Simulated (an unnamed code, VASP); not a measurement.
# AlN: VASP beside the unnamed code

```
N Al
1.0
     6.21883    0.00000    0.00000
    -3.10942    5.38567    0.00000
     0.00000    0.00000   27.53605
N Al
16 16
Direct
  0.16667 0.33333 0.29053
  0.16667 0.83333 0.29053
  0.66667 0.33333 0.29053
  0.66667 0.83333 0.29053
  0.33333 0.16667 0.38093
  0.33333 0.66667 0.38093
  0.83333 0.16667 0.38093
  0.83333 0.66667 0.38093
  0.16498 0.32975 0.47246
  0.16587 0.83414 0.47200
  0.66582 0.33416 0.48235
  0.67024 0.83500 0.47246
  0.32332 0.16086 0.56640
  0.33413 0.66588 0.55516
  0.83560 0.16440 0.56614
  0.83917 0.67670 0.56640
  0.33333 0.16667 0.31188
  0.33333 0.66667 0.31188
  0.83333 0.16667 0.31188
  0.83333 0.66667 0.31188
  0.16667 0.33333 0.40229
  0.16667 0.83333 0.40229
  0.66667 0.33333 0.40229
  0.66667 0.83333 0.40229
  0.32004 0.15827 0.49308
  0.33341 0.66658 0.48832
  0.83813 0.16185 0.49189
  0.84173 0.67994 0.49307
  0.17377 0.34961 0.58086
  0.17787 0.82212 0.58948
  0.66463 0.33541 0.56428
  0.65042 0.82623 0.58085
```

Alike in both runs: task single point; functional PBE; dispersion D3(BJ); k mesh 3 × 3 × 1; occupations gaussian, width 0.05 eV; no spin polarisation.

|  | VASP | unnamed code |
| --- | --- | --- |
| version | VASP 6.6.1 | unnamed code |
| potentials or method | VASP PAW PBE potentials, release 64 (N, Al) | scalar-relativistic, plane waves, PAW |
| plane-wave cutoff (eV) | 520 | 420 |
| valence electrons in the cell | 128 | 128 |

|  | VASP | unnamed code | unnamed code less VASP |
| --- | --- | --- | --- |
| gap on the k mesh at the Fermi level (eV) | none | none | - |
| rms of the force components (eV/Å) | 0.932 | 0.932 | +0.0001 |

A gap of «none» marks a metal or a gap that the smearing closes.

The k mesh is coarse, so the values compare programs but aren't converged.

Time and hardware:

- unnamed code: 44 s of wall time on 2 threads of an Arm Neoverse V2, started by `dft run input.yaml --threads 2 --pin off --max-ram 5120MiB --backend cpu --events-out ev --progress --plain --runs-dir out`.

Each run was timed once on a host shared with other jobs, which can slow it. A run may also have computed things that aren't shown. The unnamed code was a development build. These times show the scale of the cost.
